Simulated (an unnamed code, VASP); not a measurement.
# Ba: VASP beside the unnamed code

```
Ba
1.0
     0.00000    3.17923    3.17923
     3.17923    0.00000    3.17923
     3.17923    3.17923    0.00000
Ba
1
Cartesian
  0.0000 0.0000 0.0000
```

Change from the starting cell: volume scaled by 1, crystal datasets.

Alike in both runs: task single point; functional PBE; k mesh 10 × 10 × 10; occupations fermi-dirac, width 0.1 eV; no spin polarisation.

```csv
,VASP,unnamed code
version,VASP 6.6.1,unnamed code
potentials or method,"VASP PAW PBE potentials, release 64 (Ba_sv), cutoff 500 eV","all-electron PAW with datasets made for the crystal, scalar-relativistic"
```

The unnamed code gave:

- pressure (GPa): 0.0

Question: Estimate VASP's values.

Answer: Pressure (GPa): 0.1.

The unnamed code ran all-electron here, and VASP with PAW potentials.

Spin-orbit coupling is off throughout.

Cost of the runs:

- unnamed code: 4.4 s of wall time on 1 thread of an Arm Neoverse V1, started by `dft run input.yaml --threads 1 --pin off --max-ram 2048MiB --backend cpu --events-out ev --progress --plain --runs-dir out`.

Each time is that of a single run on a host shared with other jobs, which can slow it. A time includes anything else that the run computed. The unnamed code was a development build.
